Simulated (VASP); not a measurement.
# Ti (P6_3/mmc) in VASP: single point with PBEsol

Aim: the single point of Ti with PBEsol.

All numbers are computed with VASP 6.6.1; they aren't measurements. Logs are shortened: lines on timing, memory, paths and dates and some standing lists are left out, and cuts for length are marked.

## Step 1: The cell of the first run

The structure is hexagonal, space group P6_3/mmc (No. 194). The conventional cell has a = 2.901 Å, b = 2.901 Å, c = 4.591 Å, α = 90.00°, β = 90.00°, γ = 120.00°. Ti (site symmetry -6m2) has 12 Ti at 2.84 to 2.90 Å within 3.7 Å.

## Step 2: Single point, PBEsol

INCAR

```
PREC = Accurate
ENCUT = 500
EDIFF = 1E-6
ISMEAR = 0
SIGMA = 0.1
LREAL = False
LASPH = True
NELM = 120
ALGO = Normal
ISIF = 2
LWAVE = False
LCHARG = True
GGA = PS
LELF = True
LVHAR = True
NBANDS = 19
GGA_COMPAT = False
```

KPOINTS

```
Automatic mesh
0
Gamma
  18 18 10
```

POSCAR

```
Ti
1.0
    2.9005890820      0.0000000000      0.0000000000
   -1.4502945410      2.5119838310      0.0000000000
    0.0000000000      0.0000000000      4.5906104538
Ti
2
Direct
    0.3333333333      0.6666666667      0.2500000000
    0.6666666667      0.3333333333      0.7500000000
```

Potentials or basis: VASP PAW PBE potentials, release 64 (Ti_sv).

Launch:

```sh
$ cat potpaw_PBE.64/Ti_sv/POTCAR > POTCAR
$ mpirun -np 1 vasp_std > vasp.out
```

OUTCAR:

```text
PREC = Accurate
   ENCUT = 500
   EDIFF = 1E-6
   ISMEAR = 0
   LREAL = False
   LASPH = True
   NELM = 120
   ISIF = 2
   GGA = PS

 ion  position               nearest neighbor table
   1  0.333  0.667  0.250-   2 2.84   2 2.84   2 2.84   2 2.84   2 2.84   2 2.84
   2  0.667  0.333  0.750-   1 2.84   1 2.84   1 2.84   1 2.84   1 2.84   1 2.84

  LATTYP: Found a hexagonal cell.
 ALAT       =     2.9005890820
 C/A-ratio  =     1.5826476361

  Lattice vectors:

 A1 = (   2.9005890820,   0.0000000000,   0.0000000000)
 A2 = (  -1.4502945410,   2.5119838310,   0.0000000000)
 A3 = (   0.0000000000,   0.0000000000,   4.5906104538)

Analysis of symmetry for initial positions (statically):
=====================================================================
 Subroutine PRICEL returns:
 Original cell was already a primitive cell.

 Routine SETGRP: Setting up the symmetry group for a
 hexagonal supercell.

 Subroutine GETGRP returns: Found 24 space group operations
 (whereof 12 operations were pure point group operations)
 out of a pool of 24 trial point group operations.

The static configuration has the point symmetry D_3d.
 The point group associated with its full space group is D_6h.

Analysis of symmetry for dynamics (positions and initial velocities):
=====================================================================
 Subroutine PRICEL returns:
 Original cell was already a primitive cell.

 Routine SETGRP: Setting up the symmetry group for a
 hexagonal supercell.

 Subroutine GETGRP returns: Found 24 space group operations
 (whereof 12 operations were pure point group operations)
 out of a pool of 24 trial point group operations.

The dynamic configuration has the point symmetry D_3d.
 The point group associated with its full space group is D_6h.

 Subroutine INISYM returns: Found 24 space group operations
 (whereof 12 operations are pure point group operations),
 and found     1 'primitive' translations

----------------------------------------------------------------------------------------

                                     Primitive cell

  volume of cell :      33.4483

  direct lattice vectors                    reciprocal lattice vectors
     2.900589082  0.000000000  0.000000000     0.344757555  0.199045867  0.000000000
    -1.450294541  2.511983831  0.000000000     0.000000000  0.398091734  0.000000000
     0.000000000  0.000000000  4.590610454     0.000000000  0.000000000  0.217835952

  length of vectors
     2.900589082  2.900589082  4.590610454     0.398091734  0.398091734  0.217835952

  position of ions in fractional coordinates (direct lattice)
     0.333333333  0.666666667  0.250000000
     0.666666667  0.333333333  0.750000000

  ion indices of the primitive-cell ions
   primitive index   ion index
                 1           1
                 2           2

----------------------------------------------------------------------------------------

 KPOINTS: Automatic mesh

Automatic generation of k-mesh.
 Grid dimensions read from file:
 generate k-points for:   18   18   10

 Generating k-lattice:

  Cartesian coordinates                     Fractional coordinates (reciprocal lattice)
     0.019153198  0.011058104  0.000000000     0.055555556  0.000000000  0.000000000
     0.000000000  0.022116207  0.000000000     0.000000000  0.055555556  0.000000000
     0.000000000  0.000000000  0.021783595     0.000000000  0.000000000  0.100000000

  Length of vectors
     0.022116207  0.022116207  0.021783595

  Shift w.r.t. Gamma in fractional coordinates (k-lattice)
     0.000000000  0.000000000  0.000000000

 Subroutine IBZKPT returns following result:
 ===========================================

 Found    222 irreducible k-points:

 Following reciprocal coordinates:
            Coordinates               Weight
  0.000000  0.000000  0.000000      1.000000
  0.055556 -0.000000  0.000000      6.000000
  0.111111 -0.000000  0.000000      6.000000
  0.166667 -0.000000  0.000000      6.000000
  0.222222  0.000000  0.000000      6.000000
  0.277778 -0.000000  0.000000      6.000000
[... 16 lines left out ...]
  0.333333  0.111111  0.000000     12.000000
  0.388889  0.111111  0.000000     12.000000
 [... further k-points ...]
   k-points           NKPTS =    222   k-points in BZ     NKDIM =    222   number of bands    NBANDS=     19
   number of dos      NEDOS =    301   number of ions     NIONS =      2
   total plane-waves  NPLWV =  20736
   dimension x,y,z NGX =    24 NGY =   24 NGZ =   36
   dimension x,y,z NGXF=    48 NGYF=   48 NGZF=   72
   ions per type =               2
   NGX,Y,Z   is equivalent  to a cutoff of  13.76, 13.76, 13.04 a.u.
   NGXF,Y,Z  is equivalent  to a cutoff of  27.51, 27.51, 26.07 a.u.
 SYSTEM =  unknown system
   PREC   = accura    normal or accurate (medium, high low for compatibility)
   ISTART =      0    job   : 0-new  1-cont  2-samecut
   ICHARG =      2    charge: 1-file 2-atom 10-const
   ISPIN  =      1    spin polarized calculation?
   LNONCOLLINEAR =      F non collinear calculations
   LSORBIT =      F    spin-orbit coupling
   LASPH  =      T    aspherical Exc in radial PAW
   ENCUT  =  500.0 eV  36.75 Ry    6.06 a.u.   5.29  5.29  8.37*2*pi/ulx,y,z
   NELM   =    120;   NELMIN=  2; NELMDL= -5     # of ELM steps
   EDIFF  = 0.1E-05   stopping-criterion for ELM
   LREAL  =      F    real-space projection
   EDIFFG = 0.1E-04   stopping-criterion for IOM
   NSW    =      0    number of steps for IOM
   IBRION =     -1    ionic relax: 0-MD 1-quasi-New 2-CG
   NFREE  =      0    steps in history (QN), initial steepest desc. (CG)
   ISIF   =      2    stress and relaxation
   ISYM   =      2    0-nonsym 1-usesym 2-fastsym
   POTIM  = 0.5000    time-step for ionic-motion
   TEBEG  =    0.0;   TEEND  =   0.0 temperature during run
   PSTRESS=    0.0 pullay stress
   NELECT =      24.0000    total number of electrons
   NUPDOWN=      -1.0000    fix difference up-down
   EMIN   =  10.00;   EMAX   =-10.00  energy-range for DOS
   EFERMI =   0.00;   METHOD = LEGACY
   ISMEAR =     0;   SIGMA  =   0.10  broadening in eV -4-tet -1-fermi 0-gaus
   EFERMI_NEDOS =   21; number of points for ismear=-14 and -15
   IALGO  =     38    algorithm
   IMIX   =      4    mixing-type and parameters
     AMIX     =   0.40;   BMIX     =  1.00
     AMIX_MAG =   1.60;   BMIX_MAG =  1.00
  volume/ion in A,a.u.               =      16.72       112.86
  Fermi-wavevector in a.u.,A,eV,Ry     =   1.465618  2.769616 29.225800  2.148036
  Thomas-Fermi vector in A             =   2.581453
   LORBIT       =      0    0 simple, 1 ext, 2 COOP (PROOUT), +10 PAW based schemes
   GGA     = PS    functional components
   LHFCALC =     F    Hartree Fock is set to
   AEXX    =    0.0000 exact exchange contribution
   IVDW    =     0    specifies the selected vdW correction
   LEPSILON=     F    determine dielectric tensor
   LRPA    =     F    only Hartree local field effects (RPA)
 non-spin polarized calculation
 Gauss-broadening in eV      SIGMA  =   0.10
  energy-cutoff  :      500.00
  volume of cell :       33.45
 maximum number of plane-waves:       868
 NGX is ok and might be reduce to    24

 number of electron      23.9999999 magnetization

 Free energy of the ion-electron system (eV)
  ---------------------------------------------------
  ext. energy  EPLUGINS =         0.00000000
  ---------------------------------------------------
  free energy    TOTEN  =       -16.68379246 eV

  energy without entropy =      -16.67460571  energy(sigma->0) =      -16.67919908

 E-fermi :   8.6206     XC(G=0): -11.8173

 val. band max:        8.6084082393   @ k =   0.0000   0.0000   0.4000
 cond. band min:       8.6264836073   @ k =   0.2778   0.2778   0.4000
 fundamental gap:      0.0180753680
 Fermi energy:         8.6206473180

 k-point     1 :       0.0000    0.0000    0.0000
  band No.  band energies     occupation
      1     -47.9546      2.00000
      2     -47.7916      2.00000
      3     -24.6938      2.00000
      4     -23.9611      2.00000
      5     -23.9611      2.00000
      6     -23.8809      2.00000
[... 11 lines left out ...]
     18      10.2926      0.00000
     19      11.9179      0.00000

 k-point     2 :       0.0556   -0.0000    0.0000
  band No.  band energies     occupation
      1     -47.9510      2.00000
      2     -47.7902      2.00000
      3     -24.6860      2.00000
      4     -23.9772      2.00000
      5     -23.9666      2.00000
      6     -23.8842      2.00000
[... 11 lines left out ...]
     18      10.2400      0.00000
     19      11.9469      0.00000

 k-point     3 :       0.1111   -0.0000    0.0000
  band No.  band energies     occupation
      1     -47.9405      2.00000
      2     -47.7861      2.00000
      3     -24.6631      2.00000
      4     -24.0237      2.00000
      5     -23.9818      2.00000
      6     -23.9110      2.00000
[... 11 lines left out ...]
     18      10.1613      0.00000
     19      12.0194      0.00000

 k-point     4 :       0.1667   -0.0000    0.0000
  band No.  band energies     occupation
      1     -47.9240      2.00000
      2     -47.7802      2.00000
      3     -24.6265      2.00000
      4     -24.0952      2.00000
      5     -24.0047      2.00000
      6     -23.9830      2.00000
[... 407 lines left out ...]
     18      12.0340      0.00000
     19      12.2399      0.00000

 k-point    23 :       0.3333    0.1111    0.0000
  band No.  band energies     occupation
      1     -47.8301      2.00000
      2     -47.7607      2.00000
      3     -24.4257      2.00000
      4     -24.3892      2.00000
      5     -24.3047      2.00000
      6     -24.1298      2.00000
[... 11 lines left out ...]
     18      12.2624      0.00000
     19      12.5470      0.00000

 k-point    24 :       0.3889    0.1111    0.0000
  band No.  band energies     occupation
      1     -47.8152      2.00000
      2     -47.7617      2.00000
      3     -24.4700      2.00000
      4     -24.3434      2.00000
      5     -24.3339      2.00000
      6     -24.1512      2.00000
[... 11 lines left out ...]
     18      12.2748      0.00000
     19      13.0632      0.00000

 [... further k-points ...]

------------------------ aborting loop because EDIFF is reached ----------------------------------------

  FORCE on cell =-STRESS in cart. coord.  units (eV):
  Direction    XX          YY          ZZ          XY          YZ          ZX
  --------------------------------------------------------------------------------------
  -------------------------------------------------------------------------------------
  Total       -0.0597682     -0.0597682     -0.0614876      0.0000000      0.0000000      0.0000000
  in kB       -2.8629085     -2.8629085     -2.9452675      0.0000000      0.0000000      0.0000000
  external PRESSURE =      -2.8903615 kB  Pullay stress =       0.0000000 kB

 VOLUME and BASIS-vectors are now :
 -----------------------------------------------------------------------------
  energy-cutoff  :      500.00
  volume of cell :       33.45
      direct lattice vectors                 reciprocal lattice vectors
     2.900589082  0.000000000  0.000000000     0.344757555  0.199045867  0.000000000
    -1.450294541  2.511983831  0.000000000     0.000000000  0.398091734  0.000000000
     0.000000000  0.000000000  4.590610454     0.000000000  0.000000000  0.217835952

 POSITION                                       TOTAL-FORCE (eV/Angst)
 -----------------------------------------------------------------------------------
     -0.00000      1.67466      1.14765         0.000000      0.000000      0.000000
      1.45029      0.83733      3.44296        -0.000000      0.000000      0.000000
 -----------------------------------------------------------------------------------
    total drift:                               -0.000000      0.000000     -0.000000

  FREE ENERGIE OF THE ION-ELECTRON SYSTEM (eV)
  ---------------------------------------------------
  free  energy   TOTEN  =       -16.6837924600 eV

  energy  without entropy=      -16.6746057075  energy(sigma->0) =      -16.67919908
```

It took 1.8 min on 1 thread of Intel Xeon 8481C, shared host; peak memory 0.24 GiB.

What came out:

| Item | Value |
| --- | --- |
| Free energy | -16.6838 eV |
| Pressure | -0.3 GPa |
| Band gap on the k mesh | zero (bands 12 and 13 overlap by 1.11 eV) |

Levels at points of the mesh, in eV from the Fermi level:
```tsv
k point	band 8	band 9	band 10	band 11	band 12	band 13	band 14	band 15	band 16	band 17
(0.00, 0.00, 0.00)	-32.47	-6.31	-2.80	0.78	0.78	0.89	0.92	1.31	1.31	1.67
(0.50, 0.00, 0.00)	-32.55	-2.41	-2.28	-1.96	-0.59	0.46	0.65	1.23	3.51	3.75
(0.00, 0.00, 0.50)	-32.52	-4.39	-4.39	0.08	0.08	0.68	0.68	0.68	0.68	2.93
(0.50, 0.00, 0.50)	-32.65	-2.66	-2.66	-0.87	-0.87	1.43	1.43	1.79	1.79	3.65
```

Caveat: the PAW data sets were made with another functional, which shifts forces and pressure a little.
